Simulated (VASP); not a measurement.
# Li8Nb7O24 (a cell with a defect) in VASP: a series of runs

Runs on Li8Nb7O24 (a cell with a defect). Level: PBE. Tasks: single point.

All numbers are computed with VASP 6.6.1; they aren't measurements. Logs are shortened: lines on timing, memory, paths and dates and some standing lists are left out, and cuts for length are marked.

## 1. The cell of the first run

The cell holds a defect, 39 atoms: a = 5.550 Å, b = 11.101 Å, c = 11.101 Å, α = 55.75°, β = 55.75°, γ = 55.75°.

## 2. Single point, PBE, collinear spin

The input, INCAR:

```
SYSTEM = Li8Nb7O24
PREC     = Accurate       ! precision mode
ENCUT    = 650            ! plane-wave cutoff, eV
EDIFF    = 1E-6           ! SCF threshold, eV
ISMEAR   = -1             ! smearing method
SIGMA    = 0.01           ! smearing width, eV
LREAL    = Auto         
LASPH    = .TRUE.         ! aspherical terms in the spheres
NELM     = 200            ! most SCF steps
ALGO     = Normal         ! electronic algorithm
ISIF     = 2              ! what is computed and relaxed
LWAVE    = .FALSE.        ! write WAVECAR
LCHARG   = .FALSE.        ! write CHGCAR
ISPIN    = 2              ! spin polarisation
MAGMOM   = 0 0 0 0 0 0 0 0 0 0 0 0 0 -0.01 0 0 0 0 0 0 0 0 0 0.01 0.54 0.01 0 0.03 0 0.01 0.01 0 0.35 0 0 0 0 0 0 ! initial moments
LORBIT   = 11             ! projections on sites
NUPDOWN  = 1.0            ! fixed moment
LMAXMIX  = 4              ! l up to which the mixer works
GGA      = PE             ! functional
NBANDS   = 158            ! bands
NELECT   = 263.0        
GGA_COMPAT= .FALSE.
```

The input, KPOINTS:

```
regular mesh
0
G
  1 1 1
  0 0 0
```

The input, POSCAR:

```
Li8Nb7O24
1.0
    2.5949501400      1.4981951600      4.6722232500
   -5.1899002700      2.9963903200      9.3444465000
    0.0000000000     -5.9927806400      9.3444465000
Li Nb O
8 7 24
Direct
    0.6859443853      0.3474220859      0.3893855741
    0.2757739774      0.1150821685      0.0893696848
    0.6932998049      0.3354863562      0.8619628214
    0.1634621108      0.1294120101      0.6068189726
    0.7082721470      0.8634759461      0.3449254433
    0.2002335040      0.6223962863      0.1126172217
    0.8194734870      0.8845749181      0.8999849569
    0.2352979903      0.4579122156      0.7462554418
    0.9724698304      0.4939697839      0.5176991045
    0.5466374306      0.2309832993      0.2557245886
    0.9826041470      0.4916104455      1.0370866572
    0.9699629526      0.9933980156      0.5365901433
    0.5077986940      0.7343324935      0.2756374582
    1.0349681697      1.0021316079      0.9832668661
    0.5623778361      0.7246325305      0.7508163381
    0.2759746991      0.3236314047      0.4361062938
    0.6109834391      0.4657789372      0.1169680772
    0.8968122781      0.1603020397      0.2979459566
    0.4005863354      0.0705671562      0.3728830358
    0.7642992855      0.2064906206      0.0620609368
    0.1253181728      0.3966848756      0.1992453183
    0.2618480547      0.3397817191      0.9475225501
    0.6147719104      0.4728439345      0.5880179717
    0.9415210514      0.1387331714      0.8082867005
    0.4009521790      0.0308385935      0.9405832609
    0.8060255374      0.1812970000      0.5535801089
    0.0462137058      0.4090998039      0.6954086610
    0.2743455183      0.8358671880      0.4250392895
    0.6685764589      0.9586583085      0.1268749352
    0.8923545462      0.6668800075      0.3001068026
    0.3836637318      0.5701135421      0.3710462661
    0.7899178810      0.6968901204      0.0703921580
    0.1819690187      0.8954091985      0.1817412103
    0.2602364793      0.8187552409      0.9306596978
    0.6111331996      0.9563907050      0.6150633685
    0.8967194162      0.6468301746      0.8061730024
    0.3814860559      0.5760685965      0.8727735299
    0.7517347174      0.7114950053      0.5519483932
    0.1351223757      0.8887803061      0.6917100822
```

Potentials or basis: VASP PAW PBE potentials, release 64 (Li_sv, Nb_sv, O).

On the command line:

```sh
cat potpaw_PBE.64/Li_sv/POTCAR potpaw_PBE.64/Nb_sv/POTCAR potpaw_PBE.64/O/POTCAR > POTCAR
mpirun -np 1 vasp_gam > vasp.out
```

OUTCAR:

```text
SYSTEM = Li8Nb7O24
   PREC = Accurate
   ENCUT = 650
   EDIFF = 1E-6
   ISMEAR = -1
   LREAL = Auto
   LASPH = .TRUE.
   NELM = 200
   ISIF = 2
   ISPIN = 2
   LORBIT = 11
   NUPDOWN = 1.0
   GGA = PE
   NELECT = 263.0

 ion  position               nearest neighbor table
   1  0.686  0.347  0.389-  26 1.84  31 2.03  16 2.17  18 2.24  21 2.26
   2  0.276  0.115  0.089-  25 1.95  29 1.97  22 2.05  18 2.16
   3  0.693  0.335  0.862-  20 1.98  27 1.99  22 2.00  24 2.04  37 2.25
   4  0.163  0.129  0.607-  24 1.88  16 2.05  26 2.07  35 2.13
   5  0.708  0.863  0.345-  38 2.00  19 2.02  30 2.05  29 2.12  28 2.19  13 2.81
   6  0.200  0.622  0.113-  30 1.92  17 1.95  34 2.01  32 2.18
   7  0.819  0.885  0.900-  32 1.88  25 1.91  39 1.96
   8  0.235  0.458  0.746-  27 1.83  23 1.86  22 1.89  36 2.02
   9  0.972  0.494  0.518-  23 1.78  27 1.82  16 1.96  38 2.16  30 2.18  31 2.24
  10  0.547  0.231  0.256-  19 1.83  18 1.87  20 1.88  16 2.13  21 2.18  17 2.28
  11  0.983  0.492  0.037-  22 1.86  17 1.86  21 1.87  32 2.06  37 2.23  36 2.29
  12  0.970  0.993  0.537-  26 1.82  35 1.86  39 1.87  28 2.05  19 2.33  18 2.34
  13  0.508  0.734  0.276-  31 1.83  28 1.93  30 1.95  33 1.98  32 2.03  29 2.44   5 2.81
  14  0.035  0.002  0.983-  24 1.81  29 1.87  34 1.92  25 1.98  33 2.22  20 2.26
  15  0.562  0.725  0.751-  37 1.84  36 1.86  38 1.89  34 2.12  39 2.22  35 2.22
  16  0.276  0.324  0.436-   9 1.96   4 2.05  10 2.13   1 2.17
  17  0.611  0.466  0.117-  11 1.86   6 1.95  10 2.28
  18  0.897  0.160  0.298-  10 1.87   2 2.16   1 2.24  12 2.34
  19  0.401  0.071  0.373-  10 1.83   5 2.02  12 2.33
  20  0.764  0.206  0.062-  10 1.88   3 1.98  14 2.26
  21  0.125  0.397  0.199-  11 1.87  10 2.18   1 2.26
  22  0.262  0.340  0.948-  11 1.86   8 1.89   3 2.00   2 2.05
  23  0.615  0.473  0.588-   9 1.78   8 1.86
  24  0.942  0.139  0.808-  14 1.81   4 1.88   3 2.04
  25  0.401  0.031  0.941-   7 1.91   2 1.95  14 1.98
  26  0.806  0.181  0.554-  12 1.82   1 1.84   4 2.07
  27  0.046  0.409  0.695-   9 1.82   8 1.83   3 1.99
  28  0.274  0.836  0.425-  13 1.93  12 2.05   5 2.19
  29  0.669  0.959  0.127-  14 1.87   2 1.97   5 2.12  13 2.44
  30  0.892  0.667  0.300-   6 1.92  13 1.95   5 2.05   9 2.18
  31  0.384  0.570  0.371-  13 1.83   1 2.03   9 2.24
  32  0.790  0.697  0.070-   7 1.88  13 2.03  11 2.06   6 2.18
  33  0.182  0.895  0.182-  13 1.98  14 2.22
  34  0.260  0.819  0.931-  14 1.92   6 2.01  15 2.12
  35  0.611  0.956  0.615-  12 1.86   4 2.13  15 2.22
  36  0.897  0.647  0.806-  15 1.86   8 2.02  11 2.29
  37  0.381  0.576  0.873-  15 1.84  11 2.23   3 2.25
  38  0.752  0.711  0.552-  15 1.89   5 2.00   9 2.16
  39  0.135  0.889  0.692-  12 1.87   7 1.96  15 2.22

  LATTYP: Found a base centered monoclinic cell.
 ALAT       =    15.1977748256
 B/A-ratio  =     0.6829815986
 C/A-ratio  =     0.3652177898
 COS(beta)  =    -0.0918250328

  Lattice vectors:

 A1 = (   7.7848504100,  -1.4981951600,  -4.6722232500)
 A2 = (   2.5949501400,   7.4909758000,  -4.6722232500)
 A3 = (   2.5949501400,   1.4981951600,   4.6722232500)

[... 237 lines left out ...]

 E-fermi :   3.1721     XC(G=0): -10.4676

 val. band max:        2.8730359182   @ k =   0.0000   0.0000   0.0000
 cond. band min:       4.0872940780   @ k =   0.0000   0.0000   0.0000
 fundamental gap:      1.2142581598
 Fermi energy:         3.1720921814

 spin component 1

 k-point     1 :       0.0000    0.0000    0.0000
  band No.  band energies     occupation
      1     -51.5779      1.00000
      2     -51.5138      1.00000
      3     -51.5091      1.00000
      4     -51.5064      1.00000
      5     -51.2784      1.00000
      6     -51.1255      1.00000
[... 135 lines left out ...]
    142       7.4456      0.00000
    143       7.4817      0.00000
 Fermi energy:         3.1720921814

 spin component 2

 k-point     1 :       0.0000    0.0000    0.0000
  band No.  band energies     occupation
      1     -51.5779      1.00000
      2     -51.5148      1.00000
      3     -51.5128      1.00000
      4     -51.5081      1.00000
      5     -51.2795      1.00000
      6     -51.1258      1.00000
[... 135 lines left out ...]
    142       7.4702      0.00000
    143       7.4889      0.00000
 [bands above 143 left out]

------------------------ aborting loop because EDIFF is reached ----------------------------------------

  FORCE on cell =-STRESS in cart. coord.  units (eV):
  Direction    XX          YY          ZZ          XY          YZ          ZX
  --------------------------------------------------------------------------------------
  -------------------------------------------------------------------------------------
  Total       38.6779266     42.0689689     47.5819098     -3.0788772      1.5675355      1.7108234
  in kB      142.1482551    154.6109380    174.8719757    -11.3154210      5.7609718      6.2875802
  external PRESSURE =     157.2103896 kB  Pullay stress =       0.0000000 kB

 VOLUME and BASIS-vectors are now :
 -----------------------------------------------------------------------------
  energy-cutoff  :      650.00
  volume of cell :      435.95
      direct lattice vectors                 reciprocal lattice vectors
     2.594950140  1.498195160  4.672223250     0.192681930  0.111244964  0.071343623
    -5.189900270  2.996390320  9.344446500    -0.096340965  0.055622482  0.035671811
     0.000000000 -5.992780640  9.344446500     0.000000000 -0.111244964  0.035671811

 POSITION                                       TOTAL-FORCE (eV/Angst)
 -----------------------------------------------------------------------------------
     -0.02309     -0.26481     10.08995        -0.010378      0.016214     -0.003823
      0.11835      0.22242      3.19897        -0.006772     -0.004595      0.003226
      0.05794     -3.12161     14.42875        -0.000189     -0.002842     -0.003783
     -0.24746     -3.00387      7.64340         0.005704      0.011638     -0.006802
     -2.64342      1.58138     14.60105         0.002866     -0.001145     -0.002523
     -2.71058      1.49004      7.80383         0.003648      0.005844     -0.008332
[... 31 lines left out ...]
     -1.74187     -0.04954     15.31845         0.010637     -0.014498     -0.002993
     -4.26205     -1.27969     15.40013         0.012444      0.008389     -0.003460
 -----------------------------------------------------------------------------------
    total drift:                               -0.002233     -0.004763     -0.008643

  FREE ENERGIE OF THE ION-ELECTRON SYSTEM (eV)
  ---------------------------------------------------
  free  energy   TOTEN  =      -280.9434815540 eV

  energy  without entropy=     -280.9434815540  energy(sigma->0) =     -280.94348155

 total charge

# of ion       s       p       d       tot
------------------------------------------
    1        2.022   0.059   0.000   2.082
    2        2.020   0.054   0.000   2.074
    3        2.022   0.061   0.000   2.083
    4        2.022   0.057   0.000   2.079
    5        2.020   0.058   0.000   2.078
    6        2.024   0.061   0.000   2.086
[... 31 lines left out ...]
   38        1.566   3.521   0.000   5.087
   39        1.565   3.530   0.000   5.095
--------------------------------------------------
tot         69.419 127.610  15.872 212.902

 magnetization (x)

# of ion       s       p       d       tot
------------------------------------------
    1       -0.000   0.000   0.000   0.000
    2       -0.000  -0.001   0.000  -0.001
    3       -0.000  -0.000   0.000  -0.000
    4       -0.000  -0.000   0.000  -0.000
    5        0.000   0.000   0.000   0.001
    6       -0.000  -0.000   0.000  -0.000
[... 31 lines left out ...]
   38        0.000   0.003   0.000   0.003
   39        0.000   0.003   0.000   0.003
--------------------------------------------------
tot          0.016   0.834  -0.032   0.819
```

It took 13 min on 1 thread of Oxide Virtual Turin-like, shared host; peak memory 1.2 GiB.

Results:

```
Free energy                                           : -280.9435 eV
Largest force                                         : 0.074 eV/Å
Net moment                                            : 1.00 μB per cell
Site moments                                          : Li +0.00, -0.00 (each value once); Nb -0.00, -0.01, -0.02 (each value once); O +0.00, -0.00, +0.01, +0.47, +0.03, +0.30 (each value once) μB
Valence electrons inside the program's atomic spheres : Li 2.08, 2.07, 2.09, 2.12 (each value once); Nb 10.67, 10.61, 10.62, 10.66, 10.58, 10.68 (each value once); O 5.08, 5.09, 5.07, 4.97, 5.10, 5.01 (each value once)
```

Forces on the atoms (eV/Å):
```
Li  -0.010  0.016 -0.004
Li  -0.007 -0.005  0.003
Li   0.000 -0.003 -0.004
Li   0.006  0.012 -0.007
Li   0.003 -0.001 -0.003
Li   0.004  0.006 -0.008
Li  -0.003  0.013  0.011
Li  -0.005  0.001  0.009
Nb   0.025  0.067  0.020
Nb  -0.039  0.006  0.013
Nb  -0.011  0.033  0.026
Nb   0.046  0.030 -0.009
Nb  -0.019  0.017  0.012
Nb   0.014 -0.027  0.017
Nb  -0.050  0.010 -0.003
O   -0.009  0.002 -0.002
O    0.015 -0.011 -0.007
O    0.005 -0.015  0.000
O   -0.003 -0.012 -0.003
O    0.015 -0.008 -0.009
O    0.012  0.002 -0.006
O    0.007 -0.019  0.004
O   -0.007 -0.010 -0.016
O   -0.007  0.003  0.000
O   -0.008 -0.003 -0.009
O    0.000 -0.009  0.015
O   -0.003 -0.007 -0.014
O   -0.005  0.002 -0.004
O    0.008  0.000 -0.005
O   -0.002 -0.020  0.001
O   -0.011 -0.015 -0.006
O    0.009 -0.027 -0.001
O    0.008  0.008 -0.005
O   -0.012  0.013  0.006
O    0.004 -0.011 -0.004
O    0.008 -0.019  0.003
O    0.000 -0.016 -0.004
O    0.011 -0.014 -0.003
O    0.012  0.008 -0.003
```

Caveat: the k points lie up to 1.14 Å⁻¹ apart, too coarse for converged energies, forces and pressures; the cell carries a net charge on a neutralising background, which shifts energy and pressure; the cell is charged against a uniform background, so pressure and absolute levels hang on convention; the total moment is fixed, so each spin has its own Fermi level and the state may be an excited one.

## 3. Single point, PBE, collinear spin

The input, INCAR:

```
SYSTEM = Li8Nb7O24
PREC = Accurate
ENCUT = 650
EDIFF = 1E-6
ISMEAR = -1
SIGMA = 0.01
LREAL = Auto
LASPH = .True.
NELM = 200
ALGO = Normal
ISIF = 2
LWAVE = .False.
LCHARG = .False.
ISPIN = 2
MAGMOM = 0 0 0 0 0 0 0 0 0 0 0 0 -0.01 0 0 0 0 0 0 0.03 0 0 0 0.01 0.01 0 0 0 0.38 0.53 0.02 0 0 0 0 0 0 0 0
LORBIT = 11
NUPDOWN = 1.0
LMAXMIX = 4
GGA = PE
NBANDS = 158
NELECT = 263.0
GGA_COMPAT = .False.
```

The input, KPOINTS:

```
regular mesh
0
Gamma
  1 1 1
  0 0 0
```

The input, POSCAR:

```
Li8Nb7O24
1.0
    2.5949501400      1.4981951600      4.6722232500
   -5.1899002700      2.9963903200      9.3444465000
    0.0000000000     -5.9927806400      9.3444465000
Li Nb O
8 7 24
Direct
    0.5854741635      0.3517502682      0.4113581782
    0.2450326702      0.0965142932      0.1152650357
    0.6937363112      0.3799976417      0.8246127861
    0.1902063178      0.1159554417      0.6085218827
    0.7525548691      0.8388735519      0.3601136048
    0.2162594688      0.6167782199      0.1124299107
    0.8289075087      0.8920037071      0.9035535752
    0.1931682105      0.6021887136      0.5904144868
    0.4762124965      0.2765237201      0.7401589256
    0.5233169259      0.2243820894      0.2739125487
    0.9974383114      0.4832601521      1.0289356160
    0.9903289651      0.9813064294      0.5302048724
    0.5031348721      0.7414065789      0.2536706181
    1.0374155140      1.0192929968      0.9799094557
    0.5519432940      0.7260354798      0.7607855298
    0.2888877172      0.2984019060      0.4329706825
    0.6265959325      0.4542292004      0.1172763112
    0.8996868253      0.1493243025      0.3041383802
    0.3830567722      0.0627921316      0.3737111947
    0.7762225868      0.1887945990      0.0613717694
    0.1515076009      0.3949376463      0.1827407000
    0.2706406650      0.3146804406      0.9525878641
    0.5743556451      0.4448357247      0.6516952995
    0.8949570371      0.1290425366      0.8156128291
    0.4094577972      0.0514612805      0.9115850036
    0.7606174367      0.1904524348      0.5719769994
    0.1087904383      0.3630172154      0.7199487572
    0.2540303591      0.8197738734      0.4486418296
    0.6765266821      0.9374650538      0.1316658719
    0.8794422860      0.6958544989      0.2747373198
    0.4327883702      0.5606987200      0.3845659453
    0.7688917157      0.6942715620      0.0626622447
    0.1418760422      0.8900934512      0.2021481617
    0.2525318071      0.8243191580      0.9360284284
    0.6103220361      0.9618021330      0.6181752614
    0.9030243752      0.6418887671      0.8082858962
    0.3811626431      0.5713092297      0.8757698862
    0.7614236988      0.7132068905      0.5693661538
    0.1282006362      0.8963739211      0.6908216934
```

Potentials or basis: VASP PAW PBE potentials, release 64 (Li_sv, Nb_sv, O).

On the command line:

```sh
cat potpaw_PBE.64/Li_sv/POTCAR potpaw_PBE.64/Nb_sv/POTCAR potpaw_PBE.64/O/POTCAR > POTCAR
mpirun -np 1 vasp_gam > vasp.out
```

Run time: 14 min. Hardware: 1 thread of Oxide Virtual Turin-like, shared host; peak memory 1.2 GiB.

Results (log left out):

```
Free energy                                           : -280.4786 eV
Largest force                                         : 0.091 eV/Å
Net moment                                            : 1.00 μB per cell
Site moments                                          : Li -0.00, +0.00 (each value once); Nb -0.00, +0.00, -0.02, -0.01 (each value once); O +0.00, +0.02, +0.01, -0.00, +0.32, +0.46 (each value once) μB
Valence electrons inside the program's atomic spheres : Li 2.09, 2.07, 2.08 (each value once); Nb 10.73, 10.62, 10.56, 10.57, 10.65, 10.52, 10.67; O 5.07, 5.08, 5.09, 5.06, 5.00, 4.97, 5.10 (each value once)
```

Forces on the atoms (eV/Å):
```
Li   0.000  0.014 -0.004
Li   0.003  0.007  0.002
Li  -0.011 -0.009 -0.014
Li  -0.001 -0.003 -0.003
Li  -0.011 -0.003  0.002
Li   0.008  0.005 -0.009
Li   0.001  0.000  0.007
Li  -0.003  0.000  0.008
Nb   0.072 -0.053  0.020
Nb  -0.025  0.054 -0.032
Nb  -0.008  0.034  0.031
Nb  -0.016  0.022  0.023
Nb  -0.018  0.023  0.043
Nb  -0.015 -0.030  0.010
Nb  -0.049 -0.037  0.025
O   -0.004 -0.019  0.005
O    0.016 -0.015 -0.010
O    0.007 -0.011  0.000
O   -0.002 -0.010 -0.001
O    0.023 -0.014  0.000
O    0.020 -0.010  0.003
O   -0.006  0.016 -0.024
O   -0.025  0.027  0.012
O    0.007 -0.005  0.003
O   -0.015  0.021 -0.006
O    0.018 -0.019 -0.001
O   -0.019  0.005 -0.007
O    0.003  0.007 -0.022
O    0.020  0.000 -0.008
O   -0.015  0.001 -0.006
O   -0.008 -0.008  0.001
O    0.015 -0.017 -0.012
O    0.006  0.001 -0.006
O   -0.008  0.014  0.002
O    0.012 -0.011 -0.010
O    0.005 -0.009 -0.006
O   -0.004  0.002  0.001
O    0.012  0.025 -0.014
O    0.018  0.004 -0.004
```

Caveat: the k points lie up to 1.14 Å⁻¹ apart, too coarse for converged energies, forces and pressures; the cell carries a net charge on a neutralising background, which shifts energy and pressure; the cell is charged against a uniform background, so pressure and absolute levels hang on convention; the total moment is fixed, so each spin has its own Fermi level and the state may be an excited one.
